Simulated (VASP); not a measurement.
# Ti3H in VASP: a series of runs, part 2 of 2

VASP 6.6.1. Earlier steps stand in the parts before.

**3. Single point, PBE**

The input, INCAR:

```
  PREC = Accurate
  ENCUT = 520
  EDIFF = 1E-6
  ISMEAR = 0
  SIGMA = 0.1
  LREAL = False
  LASPH = True
  NELM = 100
  ALGO = Normal
  ISIF = 2
  LWAVE = False
  LCHARG = True
  LDIPOL = True
  IDIPOL = 3
  DIPOL = 0.5 0.5 0.318
  GGA = PE
  LELF = True
  LVHAR = True
  LVACPOTAV = True
  NBANDS = 47
```

The input, KPOINTS:

```
Automatic mesh
0
Gamma
  6 6 1
```

The input, POSCAR:

```
Ti3H
1.0
    4.6037402166      0.0000000000      0.0000000000
   -2.3018701083      3.9869559800      0.0000000000
    0.0000000000      0.0000000000     22.4968207969
Ti H
6 2
Direct
    0.6666666667      0.3333333333      0.1778029010
    0.3333333333      0.6666666667      0.2195747826
    0.0000000000      0.0000000000      0.2613466643
    0.6666666667      0.3333333333      0.2980472831
    0.3333333333      0.6666666667      0.3304570154
    0.0000000000      0.0000000000      0.3776898467
    0.2757079166      0.7242920834      0.4403653692
    0.3909587501      0.6090412499      0.4403653692
```

Potentials or basis: VASP PAW PBE potentials, release 64 (Ti_sv, H).

The run is started by

```sh
cat potpaw_PBE.64/Ti_sv/POTCAR potpaw_PBE.64/H/POTCAR > POTCAR
mpirun -np 1 vasp_std > vasp.out
```

OUTCAR:

```text
PREC = Accurate
   ENCUT = 520
   EDIFF = 1E-6
   ISMEAR = 0
   LREAL = False
   LASPH = True
   NELM = 100
   ISIF = 2
   GGA = PE

 ion  position               nearest neighbor table
   1  0.667  0.333  0.178-   4 2.71   2 2.82   2 2.82   2 2.82
   2  0.333  0.667  0.220-   5 2.49   1 2.82   1 2.82   3 2.82   1 2.82   3 2.82   3 2.82
   3  0.000  0.000  0.261-   6 2.62   4 2.78   4 2.78   4 2.78   2 2.82   2 2.82   2 2.82
   4  0.667  0.333  0.298-   1 2.71   5 2.76   5 2.76   5 2.76   3 2.78   3 2.78   3 2.78
   5  0.333  0.667  0.330-   2 2.49   4 2.76   4 2.76   4 2.76   6 2.86   6 2.86   6 2.86
   6  0.000  0.000  0.378-   3 2.62   5 2.86   5 2.86   5 2.86
   7  0.276  0.724  0.440-
   8  0.391  0.609  0.440-

  LATTYP: Found a hexagonal cell.
 ALAT       =     4.6037402166
 C/A-ratio  =     4.8866399359

  Lattice vectors:

 A1 = (   4.6037402166,   0.0000000000,   0.0000000000)
 A2 = (  -2.3018701083,   3.9869559800,   0.0000000000)
 A3 = (   0.0000000000,   0.0000000000,  22.4968207969)

Analysis of symmetry for initial positions (statically):
=====================================================================
 Subroutine PRICEL returns:
 Original cell was already a primitive cell.

 Routine SETGRP: Setting up the symmetry group for a
 hexagonal supercell.

 Subroutine GETGRP returns: Found  2 space group operations
 (whereof  2 operations were pure point group operations)
 out of a pool of 24 trial point group operations.

The static configuration has the point symmetry C_1h.

Analysis of symmetry for dynamics (positions and initial velocities):
=====================================================================
 Subroutine PRICEL returns:
 Original cell was already a primitive cell.

 Routine SETGRP: Setting up the symmetry group for a
 hexagonal supercell.

 Subroutine GETGRP returns: Found  2 space group operations
 (whereof  2 operations were pure point group operations)
 out of a pool of 24 trial point group operations.

The dynamic configuration has the point symmetry C_1h.

 Subroutine INISYM returns: Found  2 space group operations
 (whereof  2 operations are pure point group operations),
 and found     1 'primitive' translations

----------------------------------------------------------------------------------------

                                     Primitive cell

  volume of cell :     412.9271

  direct lattice vectors                    reciprocal lattice vectors
     4.603740217  0.000000000  0.000000000     0.217214689  0.125408959  0.000000000
    -2.301870108  3.986955980  0.000000000     0.000000000  0.250817918  0.000000000
     0.000000000  0.000000000 22.496820797     0.000000000  0.000000000  0.044450725

  length of vectors
     4.603740217  4.603740217 22.496820797     0.250817918  0.250817918  0.044450725

  position of ions in fractional coordinates (direct lattice)
     0.666666667  0.333333333  0.177802901
     0.333333333  0.666666667  0.219574783
     0.000000000  0.000000000  0.261346664
     0.666666667  0.333333333  0.298047283
     0.333333333  0.666666667  0.330457015
     0.000000000  0.000000000  0.377689847
     0.275707917  0.724292083  0.440365369
     0.390958750  0.609041250  0.440365369

  ion indices of the primitive-cell ions
   primitive index   ion index
                 1           1
                 2           2
[... 50 lines left out ...]
   total plane-waves  NPLWV = 217728
   dimension x,y,z NGX =    36 NGY =   36 NGZ =  168
   dimension x,y,z NGXF=    72 NGYF=   72 NGZF=  336
   ions per type =               6   2
   NGX,Y,Z   is equivalent  to a cutoff of  13.00, 13.00, 12.41 a.u.
   NGXF,Y,Z  is equivalent  to a cutoff of  26.00, 26.00, 24.83 a.u.
 SYSTEM =  unknown system
   PREC   = accura    normal or accurate (medium, high low for compatibility)
   ISTART =      0    job   : 0-new  1-cont  2-samecut
   ICHARG =      2    charge: 1-file 2-atom 10-const
   ISPIN  =      1    spin polarized calculation?
   LNONCOLLINEAR =      F non collinear calculations
   LSORBIT =      F    spin-orbit coupling
   LASPH  =      T    aspherical Exc in radial PAW
   ENCUT  =  520.0 eV  38.22 Ry    6.18 a.u.   8.56  8.56 41.83*2*pi/ulx,y,z
   NELM   =    100;   NELMIN=  2; NELMDL= -5     # of ELM steps
   EDIFF  = 0.1E-05   stopping-criterion for ELM
   LREAL  =      F    real-space projection
   EDIFFG = 0.1E-04   stopping-criterion for IOM
   NSW    =      0    number of steps for IOM
   IBRION =     -1    ionic relax: 0-MD 1-quasi-New 2-CG
   NFREE  =      0    steps in history (QN), initial steepest desc. (CG)
   ISIF   =      2    stress and relaxation
   ISYM   =      2    0-nonsym 1-usesym 2-fastsym
   POTIM  = 0.5000    time-step for ionic-motion
   TEBEG  =    0.0;   TEEND  =   0.0 temperature during run
   PSTRESS=    0.0 pullay stress
   NELECT =      74.0000    total number of electrons
   NUPDOWN=      -1.0000    fix difference up-down
   EMIN   =  10.00;   EMAX   =-10.00  energy-range for DOS
   EFERMI =   0.00;   METHOD = LEGACY
   ISMEAR =     0;   SIGMA  =   0.10  broadening in eV -4-tet -1-fermi 0-gaus
   EFERMI_NEDOS =   21; number of points for ismear=-14 and -15
   IALGO  =     38    algorithm
   IMIX   =      4    mixing-type and parameters
     AMIX     =   0.40;   BMIX     =  1.00
     AMIX_MAG =   1.60;   BMIX_MAG =  1.00
  volume/ion in A,a.u.               =      51.62       348.32
  Fermi-wavevector in a.u.,A,eV,Ry     =   0.922984  1.744187 11.590801  0.851900
  Thomas-Fermi vector in A             =   2.048571
   LORBIT       =      0    0 simple, 1 ext, 2 COOP (PROOUT), +10 PAW based schemes
   GGA     = PE    functional components
   LHFCALC =     F    Hartree Fock is set to
   AEXX    =    0.0000 exact exchange contribution
   IVDW    =     0    specifies the selected vdW correction
   LEPSILON=     F    determine dielectric tensor
   LRPA    =     F    only Hartree local field effects (RPA)
 non-spin polarized calculation
 Gauss-broadening in eV      SIGMA  =   0.10
  energy-cutoff  :      520.00
  volume of cell :      412.93
 maximum number of plane-waves:     11163
 NGX is ok and might be reduce to    36

 dipolmoment           0.000000      0.000000      0.144299 electrons x Angstroem

 number of electron      73.9999980 magnetization

 dipolmoment           0.000000      0.000000     -0.037267 electrons x Angstroem

 Free energy of the ion-electron system (eV)
  ---------------------------------------------------
  ext. energy  EPLUGINS =         0.00000000
  ---------------------------------------------------
  free energy    TOTEN  =       -48.26970508 eV

  energy without entropy =      -48.18087793  energy(sigma->0) =      -48.22529150

 E-fermi :  -0.1889     XC(G=0):  -4.0616

 val. band max:       -0.1895593916   @ k =   0.0000   0.0000   0.0000
 cond. band min:      -0.1792429294   @ k =   0.5000   0.0000   0.0000
 fundamental gap:      0.0103164622
 Fermi energy:        -0.1888779588

 k-point     1 :       0.0000    0.0000    0.0000
  band No.  band energies     occupation
      1     -57.2560      2.00000
      2     -57.2069      2.00000
      3     -56.6916      2.00000
      4     -56.5724      2.00000
      5     -56.5382      2.00000
      6     -56.4221      2.00000
[... 639 lines left out ...]
     46       1.2128      0.00000
     47       1.2880      0.00000

------------------------ aborting loop because EDIFF is reached ----------------------------------------

  FORCE on cell =-STRESS in cart. coord.  units (eV):
  Direction    XX          YY          ZZ          XY          YZ          ZX
  --------------------------------------------------------------------------------------
  -------------------------------------------------------------------------------------
  Total       -4.2076343     -3.7120899     -2.4809501      0.4291541     -0.1216427      0.2106913
  in kB      -16.3258264    -14.4030898     -9.6262074      1.6651387     -0.4719797      0.8174924
  external PRESSURE =     -13.4517079 kB  Pullay stress =       0.0000000 kB

 VOLUME and BASIS-vectors are now :
 -----------------------------------------------------------------------------
  energy-cutoff  :      520.00
  volume of cell :      412.93
      direct lattice vectors                 reciprocal lattice vectors
     4.603740217  0.000000000  0.000000000     0.217214689  0.125408959  0.000000000
    -2.301870108  3.986955980  0.000000000     0.000000000  0.250817918  0.000000000
     0.000000000  0.000000000 22.496820797     0.000000000  0.000000000  0.044450725

 POSITION                                       TOTAL-FORCE (eV/Angst)
 -----------------------------------------------------------------------------------
      2.30187      1.32899      4.00000         0.010256     -0.005921      0.071047
     -0.00000      2.65797      4.93973        -0.015161      0.008753      0.284067
      0.00000      0.00000      5.87947        -0.018796      0.010852     -0.348257
      2.30187      1.32899      6.70512        -0.003807      0.002198     -0.085828
     -0.00000      2.65797      7.43423        -0.024625      0.014217      1.100779
      0.00000      0.00000      8.49682        -0.033453      0.019314     -0.319045
     -0.39794      2.88772      9.90682         1.360644     -0.785568     -0.326441
      0.39794      2.42822      9.90682        -1.275057      0.736155     -0.376322
 -----------------------------------------------------------------------------------
    total drift:                               -0.000003      0.000001      0.000888

  FREE ENERGIE OF THE ION-ELECTRON SYSTEM (eV)
  ---------------------------------------------------
  free  energy   TOTEN  =       -48.2697050787 eV

  energy  without entropy=      -48.1808779278  energy(sigma->0) =      -48.22529150

 vacuum level on the upper side and lower side of the slab         2.900         3.269
```

It took 7.1 min on 1 thread of Intel Xeon 6975P-C (Granite Rapids), shared host; peak memory 0.55 GiB.

Results:

- Free energy: -48.2697 eV
- Largest force: 1.605 eV/Å
- Band gap on the k mesh: zero (bands 37 and 38 overlap by 0.24 eV)

Forces in eV/Å, atoms in the order of the input:
```
Ti   0.010 -0.006  0.071
Ti  -0.015  0.009  0.284
Ti  -0.019  0.011 -0.348
Ti  -0.004  0.002 -0.086
Ti  -0.025  0.014  1.101
Ti  -0.033  0.019 -0.319
H    1.361 -0.786 -0.326
H   -1.275  0.736 -0.376
```

Levels at points of the mesh, in eV from the Fermi level:
| k point | band 34 | band 35 | band 36 | band 37 | band 38 | band 39 | band 40 | band 41 |
| --- | --- | --- | --- | --- | --- | --- | --- | --- |
| (0.00, 0.00, 0.00) | -0.48 | -0.48 | -0.44 | -0.27 | -0.18 | -0.02 | 0.00 | 0.53 |
| (0.50, 0.00, 0.00) | -0.39 | -0.33 | -0.26 | -0.08 | 0.01 | 0.31 | 0.38 | 0.50 |
| (0.50, 0.50, 0.00) | -0.39 | -0.35 | -0.26 | -0.08 | 0.02 | 0.36 | 0.37 | 0.41 |

**4. Single point, PBE**

The input, INCAR:

```
SYSTEM = Ti3H
PREC = Accurate ; ENCUT = 520
EDIFF = 1E-6 ; ISMEAR = 0
SIGMA = 0.1 ; LREAL = .FALSE.
LASPH = .TRUE. ; NELM = 60
ALGO = Normal ; ISIF = 2
LWAVE = .FALSE. ; LCHARG = .FALSE.
LDIPOL = .TRUE. ; IDIPOL = 3
DIPOL = 0.5 0.5 0.325 ; GGA = PE
NBANDS = 47
```

The input, KPOINTS:

```
regular mesh
0
G
  6 6 1
  0 0 0
```

POSCAR, as its differences from that of step 3:

```diff
@@ -14,3 +14,3 @@
     0.0000000000      0.0000000000      0.3776898467
-    0.2757079166      0.7242920834      0.4403653692
-    0.3909587501      0.6090412499      0.4403653692
+    0.2757079166      0.7242920834      0.4688138334
+    0.3909587501      0.6090412499      0.4688138334
```

The run is started by

```sh
cat potpaw_PBE.64/Ti_sv/POTCAR potpaw_PBE.64/H/POTCAR > POTCAR
mpirun -np 1 vasp_std > vasp.out
```

It took 7 min on 1 thread of Intel Xeon 6975P-C (Granite Rapids), shared host; peak memory 0.55 GiB.

Results (log left out):

```yaml
Free_energy: -48.0874 eV
Largest_force: 2.965 eV/Å
Band_gap_on_the_k_mesh: zero (bands 37 and 38 overlap by 0.24 eV)
```

Forces on the atoms (eV/Å):
```
Ti   0.010 -0.006  0.128
Ti  -0.009  0.005  0.478
Ti  -0.010  0.006 -0.440
Ti  -0.001  0.001 -0.001
Ti   0.001  0.000  0.108
Ti  -0.041  0.024 -0.279
H    2.568 -1.483  0.008
H   -2.517  1.453 -0.002
```

Levels at points of the mesh, in eV from the Fermi level:
```
           k point  band 35  band 36  band 37  band 38  band 39  band 40
(0.00, 0.00, 0.00)    -0.45    -0.24    -0.21    -0.15     0.01     0.02
(0.50, 0.00, 0.00)    -0.30    -0.26    -0.10     0.03     0.20     0.38
(0.50, 0.50, 0.00)    -0.32    -0.27    -0.10     0.04     0.17     0.39
```

**5. The runs side by side**

| cell | gap on the mesh (eV) | largest force (eV/Å) |
| --- | --- | --- |
| as given, atomic positions A | none | 0.94 |
| as given, atomic positions B | none | 1.60 |
| as given, atomic positions C | none | 2.97 |

Alike in all rows: task single point; level PBE; potentials or basis VASP PAW PBE potentials, release 64 (Ti_sv, H); no spin polarisation; k mesh 6 × 6 × 1; cutoff (eV) 520; smearing gaussian 0.1 eV.

Absolute energies hang on the potentials; compare differences alone.

The gap in the log of VASP goes by the Fermi energy; the results here count the filled bands.